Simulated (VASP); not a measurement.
Set up this calculation in VASP 6.6.1, as the native input.

```
Task                   : single point
Functional             : r2SCAN
Potentials or basis    : VASP PAW PBE potentials, release 64 (Rb_sv)
Cutoff                 : 550 eV
k mesh                 : 4 × 4 × 4
Occupations            : fermi-dirac, width 0.1 eV
Spin                   : no spin polarisation
Dipole correction      : no
Further INCAR settings : ALGO = Normal; EDIFF = 1e-06; NBANDS = 10
```

The system is Rb.

```
Rb
1.0
     0.00000    3.63988    3.63988
     3.63988    0.00000    3.63988
     3.63988    3.63988    0.00000
Rb
1
Cartesian
  0.0000 0.0000 0.0000
```

This isn't the form of Rb at room conditions, which is bcc.

These files were run (other wordings do the same):

POSCAR

```
Rb
1.0
    0.0000000000      3.6398846700      3.6398846700
    3.6398846700      0.0000000000      3.6398846700
    3.6398846700      3.6398846700      0.0000000000
Rb
1
Direct
    0.0000000000      0.0000000000      0.0000000000
```

INCAR.step1

```
SYSTEM = Rb
  PREC = Accurate
  ENCUT = 550
  ISMEAR = -1
  SIGMA = 0.1
  LREAL = .False.
  LASPH = .True.
  NELM = 120
  NBANDS = 10
  GGA = PE
  ALGO = Normal
  EDIFF = 1E-5
  LWAVE = .True.
  LCHARG = .False.
  GGA_COMPAT = .False.
```

INCAR.step2

```
SYSTEM = Rb
  PREC = Accurate
  ENCUT = 550
  EDIFF = 1E-6
  ISMEAR = -1
  SIGMA = 0.1
  LREAL = .False.
  LASPH = .True.
  NELM = 120
  ALGO = Normal
  ISIF = 2
  LWAVE = .False.
  LCHARG = .False.
  METAGGA = R2SCAN
  LMIXTAU = .True.
  NBANDS = 10
  ISTART = 1
  GGA_COMPAT = .False.
```

KPOINTS

```
Automatic mesh
0
Gamma
  4 4 4
  0 0 0
```

Potentials or basis: VASP PAW PBE potentials, release 64 (Rb_sv).

Run with:

```bash
$ cat potpaw_PBE.64/Rb_sv/POTCAR > POTCAR
$ cp INCAR.step1 INCAR
$ mpirun -np 1 vasp_std > vasp.out
$ cp INCAR.step2 INCAR
$ mpirun -np 1 vasp_std > vasp.out
```

It gave:

```json
{"Pressure": "0.0 GPa", "Band gap on the k mesh": "zero (an odd number of electrons rules out a gap without spin polarisation)"}
```

Caveat: the k points lie up to 0.37 Å⁻¹ apart, too coarse for converged energies and pressures of a metal; the PAW data sets were made with another functional, which shifts forces and pressure a little.

Wall time 46 s on 1 thread of Intel Xeon 8481C (shared host), peak memory 0.25 GiB.
